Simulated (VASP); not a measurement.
Input of a VASP 6.6.1 run:

Contents of INCAR:

```
PREC = Accurate
ENCUT = 400
EDIFF = 1E-6
ISMEAR = 0
SIGMA = 0.04
LREAL = F
LASPH = T
NELM = 120
ALGO = Normal
ISIF = 2
LWAVE = F
LCHARG = F
LDIPOL = T
IDIPOL = 3
DIPOL = 0.5 0.5 0.637
GGA = PS
NBANDS = 43
GGA_COMPAT = F
NELMDL = -8
```

KPOINTS

```
regular mesh
0
Gamma
  6 6 1
```

Contents of POSCAR:

```
PtS2
1.0
    6.2214761190      0.0000000000      0.0000000000
   -3.1107380595      5.3879563681      0.0000000000
    0.0000000000      0.0000000000     23.8000000000
S Pt
6 3
Direct
    0.6666670000      0.6666670000      0.5857436222
    0.3352887391      0.9972209300      0.5857335672
    1.0047349826      0.3352691883      0.5857320425
    0.3357483075      0.3315877898      0.6873318920
    1.0005731656      0.6662002214      0.6873306123
    0.6703598269      1.0013705959      0.6873320862
    0.3355591838      0.6663857012      0.6370488099
    0.0022291821     -0.0002771338      0.6362504858
    0.6688941722      0.3330499507      0.6361239979
```

Potentials or basis: VASP PAW PBE potentials, release 64 (S, Pt).

Launch:

```sh
$ cat potpaw_PBE.64/S/POTCAR potpaw_PBE.64/Pt/POTCAR > POTCAR
$ mpirun -np 1 vasp_std > vasp.out
```

Problem. What does it give for the band gap on the k mesh?

Solution. 1.75 eV.

Problem. What does it give for the largest force?

Solution. 0.341 eV/Å.

Forces in eV/Å, atoms in the order of the input:
```
S    0.081 -0.007  0.313
S   -0.035  0.073  0.315
S   -0.047 -0.066  0.315
S   -0.004  0.008 -0.341
S    0.009  0.000 -0.341
S   -0.005 -0.008 -0.341
Pt   0.000  0.000 -0.014
Pt   0.000  0.000  0.038
Pt   0.000  0.000  0.055
```

Caveat: the PAW data sets were made with another functional, which shifts forces and pressure a little; spin-orbit coupling is left out, which moves the levels of the heavy elements.

Cost: the PBEsol single point behind this (9 atoms in its input) took 24 min of wall time on one MPI rank of Intel Xeon 8259CL. The host was shared with other jobs.
